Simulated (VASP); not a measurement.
# LiPS3 (C2/m) in VASP: further runs

LiPS3 is run at these levels: HSE06, PBE0; tasks: single point.

All numbers are computed with VASP 6.6.1; they aren't measurements. Logs are shortened: lines on timing, memory, paths and dates and some standing lists are left out, and cuts for length are marked.

**1. The cell of the first run**

It takes space group C2/m (No. 12, monoclinic). Conventional cell: a = 11.225 Å, b = 7.070 Å, c = 6.603 Å, α = 90.00°, β = 125.82°, γ = 90.00°. Li (site symmetry 2) has 6 S at 2.56 to 3.31 Å and 2 Li at 3.42 to 3.65 Å and 4 P at 3.57 to 3.69 Å within 3.7 Å. P (site symmetry m) has 4 S at 1.98 to 2.14 Å within 2.6 Å. S (site symmetry 2) has 2 P at 2.14 Å within 2.8 Å. Within 2.7 Å of S (site symmetry m) lie 1 P at 2.00 Å and 2 Li at 2.60 Å. S (site symmetry m) has 1 P at 1.98 Å and 2 Li at 2.56 Å within 2.6 Å.

**2. Single point, HSE06**

Input file POSCAR:

```
LiPS3
1.0
    5.6126320000     -3.5348181400     -0.0164087100
    5.6126320000      3.5348181400     -0.0164087100
   -3.8489075200      0.0000000000      5.3653987500
Li P S
2 2 6
Direct
    0.7579781000      0.2420219000      0.0000000000
    0.2420219000      0.7579781000      0.0000000000
    0.1518771000      0.1518771000      0.5768089600
    0.8481229000      0.8481229000      0.4231910400
    0.2203747600      0.7796252400      0.5000000000
    0.7796252400      0.2203747600      0.5000000000
    0.1942944400      0.1942944400      0.3222043100
    0.8057055600      0.8057055600      0.6777956900
    0.3198799900      0.3198799900      0.9341204100
    0.6801200100      0.6801200100      0.0658795900
```

Input file INCAR.step1:

```
ALGO = Normal
EDIFF = 1E-5
ENCUT = 520
GGA = PE
ISIF = 2
ISMEAR = -1
LASPH = T
LCHARG = F
LREAL = F
LWAVE = T
NBANDS = 37
NELM = 60
PREC = Accurate
SIGMA = 0.02
```

Input file INCAR.step2:

```
ALGO = Normal
EDIFF = 1E-6
ENCUT = 520
GGA = PE
HFSCREEN = 0.2079
ISIF = 2
ISMEAR = -1
ISTART = 1
LASPH = T
LCHARG = F
LHFCALC = T
LREAL = F
LWAVE = F
NBANDS = 37
NELM = 60
PREC = Accurate
PRECFOCK = Fast
SIGMA = 0.02
```

Input file KPOINTS:

```
k-points
0
Gamma
  2 2 4
```

Potentials or basis: VASP PAW PBE potentials, release 64 (Li_sv, P, S).

Started as:

```bash
$ cat potpaw_PBE.64/Li_sv/POTCAR potpaw_PBE.64/P/POTCAR potpaw_PBE.64/S/POTCAR > POTCAR
$ cp INCAR.step1 INCAR
$ mpirun -np 1 vasp_std > vasp.out
$ cp INCAR.step2 INCAR
$ mpirun -np 1 vasp_std > vasp.out
```

OUTCAR:

```text
EDIFF = 1E-6
   ENCUT = 520
   GGA = PE
   HFSCREEN = 0.2079
   ISIF = 2
   ISMEAR = -1
   ISTART = 1
   LASPH = T
   LHFCALC = T
   LREAL = F
   NELM = 60
   PREC = Accurate
   PRECFOCK = Fast

 ion  position               nearest neighbor table
   1  0.758  0.242  0.000-   9 2.56  10 2.56   7 2.60   8 2.60
   2  0.242  0.758  0.000-   9 2.56  10 2.56   7 2.60   8 2.60
   3  0.152  0.152  0.577-   9 1.98   7 2.00   5 2.14   6 2.14   4 2.93
   4  0.848  0.848  0.423-  10 1.98   8 2.00   5 2.14   6 2.14   3 2.93
   5  0.220  0.780  0.500-   3 2.14   4 2.14
   6  0.780  0.220  0.500-   3 2.14   4 2.14
   7  0.194  0.194  0.322-   3 2.00   2 2.60   1 2.60
   8  0.806  0.806  0.678-   4 2.00   2 2.60   1 2.60
   9  0.320  0.320  0.934-   3 1.98   2 2.56   1 2.56
  10  0.680  0.680  0.066-   4 1.98   2 2.56   1 2.56

  LATTYP: Found a base centered monoclinic cell.
 ALAT       =    11.2253119713
 B/A-ratio  =     0.6297941917
 C/A-ratio  =     0.5882375686
 COS(beta)  =    -0.5852626081

  Lattice vectors:

 A1 = (   5.6126320000,  -3.5348181400,  -0.0164087100)
 A2 = (   5.6126320000,   3.5348181400,  -0.0164087100)
 A3 = (  -3.8489075200,   0.0000000000,   5.3653987500)

Analysis of symmetry for initial positions (statically):
=====================================================================
 Subroutine PRICEL returns:
 Original cell was already a primitive cell.

 Routine SETGRP: Setting up the symmetry group for a
 base centered monoclinic supercell.

 Subroutine GETGRP returns: Found  4 space group operations
 (whereof  4 operations were pure point group operations)
 out of a pool of  4 trial point group operations.

The static configuration has the point symmetry C_2h.

Analysis of symmetry for dynamics (positions and initial velocities):
=====================================================================
 Subroutine PRICEL returns:
 Original cell was already a primitive cell.

 Routine SETGRP: Setting up the symmetry group for a
 base centered monoclinic supercell.

 Subroutine GETGRP returns: Found  4 space group operations
 (whereof  4 operations were pure point group operations)
 out of a pool of  4 trial point group operations.

The dynamic configuration has the point symmetry C_2h.

 Subroutine INISYM returns: Found  4 space group operations
 (whereof  4 operations are pure point group operations),
 and found     1 'primitive' translations

----------------------------------------------------------------------------------------

                                     Primitive cell

  volume of cell :     212.4486

  direct lattice vectors                    reciprocal lattice vectors
     5.612632000 -3.534818140 -0.016408710     0.089271987 -0.141449993  0.064039904
     5.612632000  3.534818140 -0.016408710     0.089271987  0.141449993  0.064039904
    -3.848907520  0.000000000  5.365398750     0.000546031  0.000000000  0.186771137

  length of vectors
     6.633011872  6.633011872  6.603150221     0.179105269  0.179105269  0.186771935

  position of ions in fractional coordinates (direct lattice)
     0.757978100  0.242021900  0.000000000
     0.242021900  0.757978100  0.000000000
     0.151877100  0.151877100  0.576808960
     0.848122900  0.848122900  0.423191040
     0.220374760  0.779625240  0.500000000
     0.779625240  0.220374760  0.500000000
     0.194294440  0.194294440  0.322204310
     0.805705560  0.805705560  0.677795690
     0.319879990  0.319879990  0.934120410
     0.680120010  0.680120010  0.065879590

  ion indices of the primitive-cell ions
   primitive index   ion index
                 1           1
                 2           2
                 3           3
                 4           4
                 5           5
                 6           6
                 7           7
                 8           8
                 9           9
                10          10

----------------------------------------------------------------------------------------

 KPOINTS: k-points

Automatic generation of k-mesh.
 Grid dimensions read from file:
 generate k-points for:    2    2    4

 Generating k-lattice:

  Cartesian coordinates                     Fractional coordinates (reciprocal lattice)
     0.044635994 -0.070724996  0.032019952     0.500000000 -0.000000000  0.000000000
     0.044635994  0.070724996  0.032019952    -0.000000000  0.500000000  0.000000000
     0.000136508  0.000000000  0.046692784     0.000000000  0.000000000  0.250000000

  Length of vectors
     0.089552635  0.089552635  0.046692984

  Shift w.r.t. Gamma in fractional coordinates (k-lattice)
     0.000000000  0.000000000  0.000000000

 Subroutine IBZKPT returns following result:
 ===========================================

 Found      9 irreducible k-points:

 Following reciprocal coordinates:
            Coordinates               Weight
  0.000000  0.000000  0.000000      1.000000
  0.500000  0.000000  0.000000      2.000000
  0.500000  0.500000  0.000000      1.000000
  0.000000  0.000000  0.250000      2.000000
  0.500000  0.000000  0.250000      4.000000
  0.500000  0.500000  0.250000      2.000000
  0.000000  0.000000  0.500000      1.000000
  0.500000  0.000000  0.500000      2.000000
  0.500000  0.500000  0.500000      1.000000
   k-points           NKPTS =      9   k-points in BZ     NKDIM =     16   number of bands    NBANDS=     37
   number of dos      NEDOS =    301   number of ions     NIONS =     10
   total plane-waves  NPLWV = 125000
   dimension x,y,z NGX =    50 NGY =   50 NGZ =   50
   dimension x,y,z NGXF=   100 NGYF=  100 NGZF=  100
   ions per type =               2   2   6
   NGX,Y,Z   is equivalent  to a cutoff of  12.53, 12.53, 12.59 a.u.
   NGXF,Y,Z  is equivalent  to a cutoff of  25.06, 25.06, 25.18 a.u.
 SYSTEM =  unknown system
   PREC   = accura    normal or accurate (medium, high low for compatibility)
   ISTART =      1    job   : 0-new  1-cont  2-samecut
   ICHARG =      0    charge: 1-file 2-atom 10-const
   ISPIN  =      1    spin polarized calculation?
   LNONCOLLINEAR =      F non collinear calculations
   LSORBIT =      F    spin-orbit coupling
   LASPH  =      T    aspherical Exc in radial PAW
   ENCUT  =  520.0 eV  38.22 Ry    6.18 a.u.  12.33 12.33 12.28*2*pi/ulx,y,z
   NELM   =     60;   NELMIN=  2; NELMDL=  0     # of ELM steps
   EDIFF  = 0.1E-05   stopping-criterion for ELM
   LREAL  =      F    real-space projection
   EDIFFG = 0.1E-04   stopping-criterion for IOM
   NSW    =      0    number of steps for IOM
   IBRION =     -1    ionic relax: 0-MD 1-quasi-New 2-CG
   NFREE  =      0    steps in history (QN), initial steepest desc. (CG)
   ISIF   =      2    stress and relaxation
   ISYM   =      3    0-nonsym 1-usesym 2-fastsym
   POTIM  = 0.5000    time-step for ionic-motion
   TEBEG  =    0.0;   TEEND  =   0.0 temperature during run
   PSTRESS=    0.0 pullay stress
   NELECT =      52.0000    total number of electrons
   NUPDOWN=      -1.0000    fix difference up-down
   EMIN   =  10.00;   EMAX   =-10.00  energy-range for DOS
   EFERMI =   0.00;   METHOD = LEGACY
   ISMEAR =    -1;   SIGMA  =   0.02  broadening in eV -4-tet -1-fermi 0-gaus
   EFERMI_NEDOS =   21; number of points for ismear=-14 and -15
   IALGO  =     38    algorithm
   IMIX   =      1    mixing-type and parameters
     AMIX     =   0.40;   BMIX     =  1.00
     AMIX_MAG =   1.60;   BMIX_MAG =  1.00
  volume/ion in A,a.u.               =      21.24       143.37
  Fermi-wavevector in a.u.,A,eV,Ry     =   1.024058  1.935189 14.268365  1.048695
  Thomas-Fermi vector in A             =   2.157825
   LORBIT       =      0    0 simple, 1 ext, 2 COOP (PROOUT), +10 PAW based schemes
   GGA     = PE    functional components
   LHFCALC =     T    Hartree Fock is set to
   PRECFOCK=fast      Normal, Fast or Accurate (Low or Medium for compatibility)
   ENCUT4O =  -1.0   cutoff for four orbital integrals eV
   NKREDX  =     1    reduce k-point grid by
   NKREDY  =     1    reduce k-point grid by
   NKREDZ  =     1    reduce k-point grid by
   AEXX    =    0.2500 exact exchange contribution
   HFSCREEN=    0.2079 screening length (either q_TF or 0.3 A-1)
   HFSCREENC=   0.2079 screening length for correlation (either q_TF or 0.3 A-1)
   ENCUTFOCK=  -1.0 apply spherical cutoff to Coloumb kernel
   IVDW    =     0    specifies the selected vdW correction
   LEPSILON=     F    determine dielectric tensor
   LRPA    =     F    only Hartree local field effects (RPA)
 non-spin polarized calculation
  energy-cutoff  :      520.00
  volume of cell :      212.45
 maximum number of plane-waves:      5740
 NGX is ok and might be reduce to    50

 number of electron      52.0000000 magnetization

 Free energy of the ion-electron system (eV)
  ---------------------------------------------------
  ext. energy  EPLUGINS =         0.00000000
  ---------------------------------------------------
  free energy    TOTEN  =       -54.58743116 eV

  energy without entropy =      -54.58743116  energy(sigma->0) =      -54.58743116

 E-fermi :   2.3284     XC(G=0):  -7.1457

 val. band max:        1.8766340689   @ k =   0.0000   0.0000   0.0000
 cond. band min:       4.7497645762   @ k =   0.0000   0.0000   0.5000
 fundamental gap:      2.8731305073
 Fermi energy:         2.3284324690

 k-point     1 :       0.0000    0.0000    0.0000
  band No.  band energies     occupation
      1     -46.2042      2.00000
      2     -46.2026      2.00000
      3     -15.7573      2.00000
      4     -13.6388      2.00000
      5     -12.1790      2.00000
      6     -11.9295      2.00000
[... 29 lines left out ...]
     36       9.4393      0.00000
     37       9.6116      0.00000

 k-point     2 :       0.5000    0.0000    0.0000
  band No.  band energies     occupation
      1     -46.2036      2.00000
      2     -46.2032      2.00000
      3     -15.6696      2.00000
      4     -13.8096      2.00000
      5     -12.2411      2.00000
      6     -11.9197      2.00000
[... 29 lines left out ...]
     36       9.6181      0.00000
     37       9.7263      0.00000

 k-point     3 :       0.5000    0.5000    0.0000
  band No.  band energies     occupation
      1     -46.2041      2.00000
      2     -46.2026      2.00000
      3     -15.6098      2.00000
      4     -13.8961      2.00000
      5     -12.2116      2.00000
      6     -12.0407      2.00000
[... 29 lines left out ...]
     36       9.2653      0.00000
     37       9.3458      0.00000

 k-point     4 :       0.0000    0.0000    0.2500
  band No.  band energies     occupation
      1     -46.2042      2.00000
      2     -46.2026      2.00000
      3     -15.7293      2.00000
      4     -13.6568      2.00000
      5     -12.1839      2.00000
      6     -11.9286      2.00000
[... 29 lines left out ...]
     36       9.6281      0.00000
     37       9.7116      0.00000

 k-point     5 :       0.5000    0.0000    0.2500
  band No.  band energies     occupation
      1     -46.2036      2.00000
      2     -46.2031      2.00000
      3     -15.6651      2.00000
      4     -13.7779      2.00000
      5     -12.2742      2.00000
      6     -11.9007      2.00000
[... 29 lines left out ...]
     36       9.6364      0.00000
     37       9.7020      0.00000

 k-point     6 :       0.5000    0.5000    0.2500
  band No.  band energies     occupation
      1     -46.2042      2.00000
      2     -46.2026      2.00000
      3     -15.6209      2.00000
      4     -13.8869      2.00000
      5     -12.2065      2.00000
      6     -11.9446      2.00000
[... 29 lines left out ...]
     36       9.4548      0.00000
     37       9.7342      0.00000

 k-point     7 :       0.0000    0.0000    0.5000
  band No.  band energies     occupation
      1     -46.2042      2.00000
      2     -46.2026      2.00000
      3     -15.7003      2.00000
      4     -13.6755      2.00000
      5     -12.1888      2.00000
      6     -11.9112      2.00000
[... 29 lines left out ...]
     36       9.5142      0.00000
     37       9.8084      0.00000

 k-point     8 :       0.5000    0.0000    0.5000
  band No.  band energies     occupation
      1     -46.2036      2.00000
      2     -46.2031      2.00000
      3     -15.6604      2.00000
      4     -13.7472      2.00000
      5     -12.2906      2.00000
      6     -11.9078      2.00000
[... 29 lines left out ...]
     36       8.9968      0.00000
     37       9.8646      0.00000

 k-point     9 :       0.5000    0.5000    0.5000
  band No.  band energies     occupation
      1     -46.2042      2.00000
      2     -46.2026      2.00000
      3     -15.6318      2.00000
      4     -13.8782      2.00000
      5     -12.2014      2.00000
      6     -11.8158      2.00000
[... 29 lines left out ...]
     36       9.8936      0.00000
     37      10.0031      0.00000

------------------------ aborting loop because EDIFF is reached ----------------------------------------

  FORCE on cell =-STRESS in cart. coord.  units (eV):
  Direction    XX          YY          ZZ          XY          YZ          ZX
  --------------------------------------------------------------------------------------
  -------------------------------------------------------------------------------------
  Total       -1.3261647     -1.1154371     -1.0127431      0.0000000      0.0000000     -0.3714190
  in kB      -10.0012471     -8.4120490     -7.6375841      0.0000000      0.0000000     -2.8010496
  external PRESSURE =      -8.6836267 kB  Pullay stress =       0.0000000 kB

 VOLUME and BASIS-vectors are now :
 -----------------------------------------------------------------------------
  energy-cutoff  :      520.00
  volume of cell :      212.45
      direct lattice vectors                 reciprocal lattice vectors
     5.612632000 -3.534818140 -0.016408710     0.089271987 -0.141449993  0.064039904
     5.612632000  3.534818140 -0.016408710     0.089271987  0.141449993  0.064039904
    -3.848907520  0.000000000  5.365398750     0.000546031  0.000000000  0.186771137

 POSITION                                       TOTAL-FORCE (eV/Angst)
 -----------------------------------------------------------------------------------
      5.61263     -1.82381     -0.01641         0.000000      0.002023     -0.000000
      5.61263      1.82381     -0.01641        -0.000000     -0.002023     -0.000000
     -0.51522      0.00000      3.08983        -0.149344      0.000000     -0.045777
      7.89158      0.00000      2.24276         0.149344      0.000000      0.045777
      3.68818      1.97685      2.66629        -0.000000      0.524032     -0.000000
      3.68818     -1.97685      2.66629        -0.000000     -0.524032     -0.000000
      0.94087      0.00000      1.72238        -0.235899      0.000000      0.073113
      6.43548      0.00000      3.61020         0.235899      0.000000     -0.073113
     -0.00461      0.00000      5.00143        -0.018202      0.000000     -0.222131
      7.38096      0.00000      0.33115         0.018202      0.000000      0.222131
 -----------------------------------------------------------------------------------
    total drift:                                0.000000      0.000000     -0.000000

  FREE ENERGIE OF THE ION-ELECTRON SYSTEM (eV)
  ---------------------------------------------------
  free  energy   TOTEN  =       -54.5874311579 eV

  energy  without entropy=      -54.5874311579  energy(sigma->0) =      -54.58743116
```

It took 12 min on 1 thread of AMD EPYC 9R45 (Zen 5), shared host; peak memory 0.48 GiB.

Results:

```
Free energy            : -54.5874 eV
Largest force          : 0.524 eV/Å
Band gap on the k mesh : 2.87 eV (least direct gap 3.24 eV)
```

Forces on the atoms (eV/Å):
```
Li   0.000  0.002  0.000
Li   0.000 -0.002  0.000
P   -0.149  0.000 -0.046
P    0.149  0.000  0.046
S    0.000  0.524  0.000
S    0.000 -0.524  0.000
S   -0.236  0.000  0.073
S    0.236  0.000 -0.073
S   -0.018  0.000 -0.222
S    0.018  0.000  0.222
```

Caveat: the k points lie up to 0.53 Å⁻¹ apart; the cutoff is under 1.25 times the usual one of these potentials, so pressure, stress and relaxed cells hold a basis-set (Pulay) error; the PAW data sets were made with another functional, which shifts forces and pressure a little. A k mesh can miss the band edges.

**3. Single point, PBE0**

POSCAR is that of step 2.

Input file INCAR.step1:

```
SYSTEM = LiPS3
PREC = Accurate
ENCUT = 520
EDIFF = 1E-5
ISMEAR = -1
SIGMA = 0.02
LREAL = .False.
LASPH = .True.
NELM = 100
ALGO = Normal
ISIF = 2
LWAVE = .True.
NBANDS = 37
GGA = PE
```

Input file INCAR.step2:

```
SYSTEM = LiPS3
PREC = Accurate
ENCUT = 520
EDIFF = 1E-7
ISMEAR = -1
SIGMA = 0.02
LREAL = .False.
LASPH = .True.
NELM = 100
ALGO = Normal
ISIF = 2
LWAVE = .False.
LCHARG = .True.
GGA = PE
LHFCALC = .True.
AEXX = 0.25
PRECFOCK = Fast
LELF = .True.
LVHAR = .True.
NBANDS = 37
ISTART = 1
```

Input file KPOINTS:

```
Automatic mesh
0
Gamma
  2 2 4
  0 0 0
```

Potentials or basis: VASP PAW PBE potentials, release 64 (Li_sv, P, S).

Started as:

```bash
$ cat potpaw_PBE.64/Li_sv/POTCAR potpaw_PBE.64/P/POTCAR potpaw_PBE.64/S/POTCAR > POTCAR
$ cp INCAR.step1 INCAR
$ mpirun -np 1 vasp_std > vasp.out
$ cp INCAR.step2 INCAR
$ mpirun -np 1 vasp_std > vasp.out
```

It took 11 min on 1 thread of AMD EPYC 9R45 (Zen 5), shared host; peak memory 0.38 GiB.

Results (log left out):

```
Free energy            : -59.4067 eV
Largest force          : 0.533 eV/Å
Band gap on the k mesh : 3.63 eV (least direct gap 4.00 eV)
```

Forces on the atoms (eV/Å):
```
Li   0.000  0.003  0.000
Li   0.000 -0.003  0.000
P   -0.158  0.000 -0.049
P    0.158  0.000  0.049
S    0.000  0.533  0.000
S    0.000 -0.533  0.000
S   -0.234  0.000  0.084
S    0.234  0.000 -0.084
S   -0.022  0.000 -0.233
S    0.022  0.000  0.233
```

Levels at points of the mesh, in eV from the valence-band top:
```csv
k point,band 22,band 23,band 24,band 25,band 26,band 27,band 28,band 29,band 30,band 31
"(0.00, 0.00, 0.00)",-1.39,-0.79,-0.55,-0.36,0.00,4.00,4.56,5.09,5.83,6.21
"(0.50, 0.00, 0.00)",-1.29,-1.08,-0.73,-0.62,-0.46,3.87,4.79,5.20,5.78,6.52
"(0.50, 0.50, 0.00)",-1.30,-1.23,-1.11,-0.49,-0.21,4.36,5.00,5.34,6.09,6.51
"(0.00, 0.00, 0.50)",-1.36,-0.74,-0.71,-0.71,-0.69,3.63,4.54,4.66,6.04,6.40
"(0.50, 0.00, 0.50)",-1.34,-0.92,-0.72,-0.63,-0.35,4.03,4.99,5.09,6.31,6.53
"(0.50, 0.50, 0.50)",-0.93,-0.70,-0.70,-0.67,-0.55,4.39,4.76,5.41,5.76,6.45
```

Caveat: the k points lie up to 0.53 Å⁻¹ apart; the cutoff is under 1.25 times the usual one of these potentials, so pressure, stress and relaxed cells hold a basis-set (Pulay) error; the PAW data sets were made with another functional, which shifts forces and pressure a little. A k mesh can miss the band edges.
